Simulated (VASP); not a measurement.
# VTeSe (P4/nmm) in VASP: a series of runs, part 2 of 2

VASP 6.6.1. Earlier steps stand in the parts before.

### Step 3. Single point, PBE, collinear spin, ferromagnetic start

This run uses another cell than the first one, of 23.94 Å³/atom.

File INCAR:

```
SYSTEM = VTeSe
PREC     = Accurate       ! precision mode
ENCUT    = 520            ! plane-wave cutoff, eV
EDIFF    = 1E-6           ! SCF threshold, eV
ISMEAR   = 0              ! smearing method
SIGMA    = 0.1            ! smearing width, eV
LREAL    = .False.        ! projectors in reciprocal space
LASPH    = .True.         ! aspherical terms in the spheres
NELM     = 150            ! most SCF steps
ALGO     = Normal         ! electronic algorithm
ISIF     = 2              ! what is computed and relaxed
LWAVE    = .False.        ! write WAVECAR
LCHARG   = .True.         ! write CHGCAR
ISPIN    = 2              ! spin polarisation
MAGMOM   = 2 2 0 0 0 0    ! initial moments
LORBIT   = 11             ! projections on sites
LMAXMIX  = 4              ! l up to which the mixer works
GGA      = PE             ! functional
LELF     = .True.         ! ELF
LVHAR    = .True.       
NBANDS   = 38             ! bands
```

File KPOINTS:

```
regular mesh
0
Gamma
  4 4 4
  0 0 0
```

File POSCAR:

```
VTeSe
1.0
    4.4395481911      0.0000000000      0.0000000000
    0.0000000000      4.4395481911      0.0000000000
    0.0000000000      0.0000000000      7.2871393116
V Te Se
2 2 2
Direct
    0.0000000000      0.0000000000      0.0000000000
    0.5000000000      0.5000000000      0.0000000000
    0.0000000000      0.5000000000      0.7466615316
    0.5000000000      0.0000000000      0.2533384684
    0.0000000000      0.5000000000      0.1865488917
    0.5000000000      0.0000000000      0.8134511083
```

Potentials or basis: VASP PAW PBE potentials, release 64 (V_sv, Te, Se).

The run is started by

```sh
$ cat potpaw_PBE.64/V_sv/POTCAR potpaw_PBE.64/Te/POTCAR potpaw_PBE.64/Se/POTCAR > POTCAR
$ mpirun -np 1 vasp_std > vasp.out
```

OUTCAR:

```text
SYSTEM = VTeSe
   PREC = Accurate
   ENCUT = 520
   EDIFF = 1E-6
   ISMEAR = 0
   LREAL = .False.
   LASPH = .True.
   NELM = 150
   ISIF = 2
   ISPIN = 2
   LORBIT = 11
   GGA = PE

 ion  position               nearest neighbor table
   1  0.000  0.000  0.000-   5 2.60   6 2.60   5 2.60   6 2.60   3 2.89   3 2.89   4 2.89   4 2.89

   2  0.500  0.500  0.000-   5 2.60   6 2.60   6 2.60   5 2.60   4 2.89   3 2.89   3 2.89   4 2.89

   3  0.000  0.500  0.747-   1 2.89   2 2.89   1 2.89   2 2.89   6 3.18   6 3.18   6 3.18   6 3.18
                             5 3.21
   4  0.500  0.000  0.253-   1 2.89   2 2.89   2 2.89   1 2.89   5 3.18   5 3.18   5 3.18   5 3.18
                             6 3.21
   5  0.000  0.500  0.187-   1 2.60   2 2.60   1 2.60   2 2.60   4 3.18   4 3.18   4 3.18   4 3.18
                             3 3.21
   6  0.500  0.000  0.813-   1 2.60   2 2.60   2 2.60   1 2.60   3 3.18   3 3.18   3 3.18   3 3.18
                             4 3.21

  LATTYP: Found a simple tetragonal cell.
 ALAT       =     4.4395481911
 C/A-ratio  =     1.6414146210

  Lattice vectors:

 A1 = (   4.4395481911,   0.0000000000,   0.0000000000)
 A2 = (   0.0000000000,   4.4395481911,   0.0000000000)
 A3 = (   0.0000000000,   0.0000000000,   7.2871393116)

Analysis of symmetry for initial positions (statically):
=====================================================================
 Subroutine PRICEL returns:
 Original cell was already a primitive cell.

 Routine SETGRP: Setting up the symmetry group for a
 simple tetragonal supercell.

 Subroutine GETGRP returns: Found 16 space group operations
 (whereof  8 operations were pure point group operations)
 out of a pool of 16 trial point group operations.

The static configuration has the point symmetry D_2d.
 The point group associated with its full space group is D_4h.

[... 181 lines left out ...]
 cond. band min:       6.0984630383   @ k =   0.5000   0.2500   0.0000
 fundamental gap:      0.0516048163
 Fermi energy:         6.0966423763

 spin component 1

 k-point     1 :       0.0000    0.0000    0.0000
  band No.  band energies     occupation
      1     -58.6073      1.00000
      2     -58.5900      1.00000
      3     -32.5147      1.00000
      4     -32.4889      1.00000
      5     -32.4856      1.00000
      6     -32.4856      1.00000
[... 709 lines left out ...]
     36      11.2122      0.00000
     37      11.8228      0.00000
 Fermi energy:         6.0966423763

 spin component 2

 k-point     1 :       0.0000    0.0000    0.0000
  band No.  band energies     occupation
      1     -58.0715      1.00000
      2     -58.0538      1.00000
      3     -32.0592      1.00000
      4     -32.0592      1.00000
      5     -31.9650      1.00000
      6     -31.9650      1.00000
[... 709 lines left out ...]
     36      11.3908      0.00000
     37      11.8486      0.00000
 [bands above 37 left out]

------------------------ aborting loop because EDIFF is reached ----------------------------------------

  FORCE on cell =-STRESS in cart. coord.  units (eV):
  Direction    XX          YY          ZZ          XY          YZ          ZX
  --------------------------------------------------------------------------------------
  -------------------------------------------------------------------------------------
  Total       -0.0565861     -0.0565861      0.2650170      0.0000000      0.0000000      0.0000000
  in kB       -0.6312269     -0.6312269      2.9563080      0.0000000      0.0000000      0.0000000
  external PRESSURE =       0.5646181 kB  Pullay stress =       0.0000000 kB

 VOLUME and BASIS-vectors are now :
 -----------------------------------------------------------------------------
  energy-cutoff  :      520.00
  volume of cell :      143.63
      direct lattice vectors                 reciprocal lattice vectors
     4.439548191  0.000000000  0.000000000     0.225248146  0.000000000  0.000000000
     0.000000000  4.439548191  0.000000000     0.000000000  0.225248146  0.000000000
     0.000000000  0.000000000  7.287139312     0.000000000  0.000000000  0.137228061

 POSITION                                       TOTAL-FORCE (eV/Angst)
 -----------------------------------------------------------------------------------
      0.00000      0.00000      0.00000         0.000000      0.000000      0.000000
      2.21977      2.21977      0.00000         0.000000     -0.000000      0.000000
      0.00000      2.21977      5.44103         0.000000      0.000000     -0.015134
      2.21977      0.00000      1.84611         0.000000      0.000000      0.015134
      0.00000      2.21977      1.35941         0.000000     -0.000000      0.006826
      2.21977      0.00000      5.92773         0.000000     -0.000000     -0.006826
 -----------------------------------------------------------------------------------
    total drift:                                0.000000      0.000000     -0.000000

  FREE ENERGIE OF THE ION-ELECTRON SYSTEM (eV)
  ---------------------------------------------------
  free  energy   TOTEN  =       -33.0394041981 eV

  energy  without entropy=      -33.0167644416  energy(sigma->0) =      -33.02808432

 total charge

# of ion       s       p       d       tot
------------------------------------------
    1        2.200   6.150   3.085  11.435
    2        2.200   6.150   3.085  11.435
    3        1.410   1.898   0.046   3.354
    4        1.410   1.898   0.046   3.354
    5        1.496   2.271   0.070   3.837
    6        1.496   2.271   0.070   3.837
--------------------------------------------------
tot         10.213  20.638   6.402  37.253

 magnetization (x)

# of ion       s       p       d       tot
------------------------------------------
    1        0.007   0.007   0.535   0.549
    2        0.007   0.007   0.535   0.549
    3       -0.001  -0.064   0.004  -0.061
    4       -0.001  -0.064   0.004  -0.061
    5       -0.002  -0.042   0.002  -0.042
    6       -0.002  -0.042   0.002  -0.042
--------------------------------------------------
tot          0.008  -0.199   1.082   0.891
```

OSZICAR:

```text
N       E                     dE             d eps       ncg     rms          rms(c)
DAV:   1     0.459841717162E+03    0.45984E+03   -0.24225E+04  3080   0.122E+03
DAV:   2    -0.146372731479E+00   -0.45999E+03   -0.43805E+03  2970   0.340E+02
DAV:   3    -0.354766465639E+02   -0.35330E+02   -0.33477E+02  3446   0.860E+01
[... 11 lines left out ...]
DAV:  15    -0.330393895307E+02   -0.24004E-04   -0.37803E-05  3104   0.277E-02    0.286E-02
DAV:  16    -0.330393994205E+02   -0.98898E-05   -0.10385E-05  2756   0.142E-02    0.120E-02
DAV:  17    -0.330394029545E+02   -0.35340E-05   -0.40746E-06  2702   0.913E-03    0.674E-03
DAV:  18    -0.330394039726E+02   -0.10181E-05   -0.12298E-06  2098   0.599E-03    0.310E-03
DAV:  19    -0.330394041981E+02   -0.22545E-06   -0.35495E-07  1716   0.290E-03
   1 F= -.33039404E+02 E0= -.33028084E+02  d E =-.226398E-01  mag=     0.9719
```

Wall time 2.4 min (1 thread of Intel Xeon Platinum 8488C (Sapphire Rapids), shared host); peak memory 0.39 GiB.

What came out:

- Free energy: -33.0394 eV
- Pressure: 0.1 GPa
- Largest force: 0.015 eV/Å
- Net moment: 0.97 μB per cell
- Site moments: V +0.55; Te -0.06; Se -0.04 μB
- Valence electrons inside the program's atomic spheres: V 11.44; Te 3.35; Se 3.84

Forces in eV/Å, atoms in the order of the input:
```
V    0.000  0.000  0.000
V    0.000  0.000  0.000
Te   0.000  0.000 -0.015
Te   0.000  0.000  0.015
Se   0.000  0.000  0.007
Se   0.000  0.000 -0.007
```

Stress tensor (GPa, compression positive):
```
-0.06  0.00  0.00
 0.00 -0.06  0.00
 0.00  0.00  0.30
```

Levels at points of the mesh, in eV from the Fermi level:
Spin up:
```csv
k point,band 23,band 24,band 25,band 26,band 27,band 28
"(0.00, 0.00, 0.00)",-0.90,-0.69,0.38,0.38,0.52,1.27
"(0.50, 0.00, 0.00)",-1.17,-1.17,-0.38,-0.38,0.48,0.48
"(0.50, 0.50, 0.00)",-1.50,-1.50,0.19,0.19,1.10,1.10
"(0.00, 0.00, 0.50)",-0.66,-0.48,0.31,0.31,0.52,0.67
"(0.50, 0.00, 0.50)",-1.76,-1.76,-0.35,-0.35,0.54,0.54
"(0.50, 0.50, 0.50)",-1.41,-1.41,0.19,0.19,1.21,1.21
```
Spin down:
| k point | band 20 | band 21 | band 22 | band 23 | band 24 | band 25 | band 26 | band 27 | band 28 | band 29 |
| --- | --- | --- | --- | --- | --- | --- | --- | --- | --- | --- |
| (0.00, 0.00, 0.00) | -1.06 | -0.92 | -0.92 | -0.47 | 0.03 | 0.34 | 0.34 | 0.99 | 1.55 | 1.75 |
| (0.50, 0.00, 0.00) | -2.78 | -1.84 | -1.84 | -1.05 | -1.05 | 0.32 | 0.32 | 0.71 | 0.71 | 1.63 |
| (0.50, 0.50, 0.00) | -1.43 | -1.25 | -1.25 | -1.11 | -1.11 | 0.57 | 0.57 | 1.66 | 1.66 | 1.75 |
| (0.00, 0.00, 0.50) | -1.54 | -0.90 | -0.90 | -0.23 | 0.08 | 0.27 | 0.27 | 0.99 | 1.15 | 1.75 |
| (0.50, 0.00, 0.50) | -2.79 | -2.09 | -2.09 | -1.71 | -1.71 | 0.35 | 0.35 | 0.77 | 0.77 | 1.45 |
| (0.50, 0.50, 0.50) | -2.17 | -1.31 | -1.31 | -0.93 | -0.93 | 0.57 | 0.57 | 1.74 | 1.74 | 2.06 |

Caveat: a moment this small can come from the mesh or the smearing; spin-orbit coupling is left out, which moves the levels of the heavy elements; this functional lacks dispersion, which binds layers or chains, so the pressure and a relaxed spacing across them are unreliable. With open d or f shells a metallic result of PBE can be an artefact of self-interaction; +U or a hybrid may open a gap.
